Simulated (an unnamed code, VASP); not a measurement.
# LiBeF3: VASP beside the unnamed code

```xyz
10
Lattice="8.3656 -1.4089 -0.0144 8.3656 1.4089 -0.0144 -0.3012 0.0000 4.6888" Properties=species:S:1:pos:R:3 pbc="T T T"
Li   10.7863    0.0000    1.8990
Li    5.7732    0.0000    2.2031
Be   -0.1099    0.0000    2.8195
Be    3.7093    0.0000    4.4291
F     1.2040    0.0000    1.9714
F    15.2950    0.0000    1.9785
F    11.3394    0.0000    3.9151
F     5.0932    0.0000    3.9099
F     8.2800    0.0000    3.6009
F     3.8597    0.0000    1.2909
```

Change from the starting cell: the structure that the rattled cell fell into.

Alike in both runs: functional PBE; k mesh 8 × 8 × 6; occupations gaussian, width 0.02 eV; no spin polarisation.

The unnamed code relaxed the structure, and its values are those at the end. VASP's run is a single point on that final structure, the one shown.

|  | VASP | unnamed code |
| --- | --- | --- |
| version | VASP 6.6.1 | unnamed code |
| potentials or method | VASP PAW PBE potentials, release 64 (Li_sv, Be, F) | scalar-relativistic, plane waves, PAW |
| plane-wave cutoff (eV) | 520 | 420 |
| valence electrons in the cell | 52 | 52 |

The unnamed code gave:

* gap on the k mesh at the Fermi level (eV): 7.23
* least direct gap on the mesh (eV): 7.24
* rms of the force components (eV/Å): 0.001

Task: Which values does VASP return?

Result: gap on the k mesh at the Fermi level (eV): 7.22; least direct gap on the mesh (eV): 7.23; rms of the force components (eV/Å): 0.016.

Noted on VASP's run: the cutoff is under 1.25 times that of the potentials, so the pressure is a little rough.

Run times:

- unnamed code: 127 s of wall time on 1 thread of an Intel Xeon Platinum 8259CL (Skylake/Cascade Lake), started by `dft run input.yaml --threads 1 --pin off --max-ram 2048MiB --backend cpu --events-out ev --progress --plain --runs-dir out`.

Each time is that of a single run on a host shared with other jobs, which can slow it. The unnamed code's time covers its whole relaxation, of 4 steps. The unnamed code was a development build.
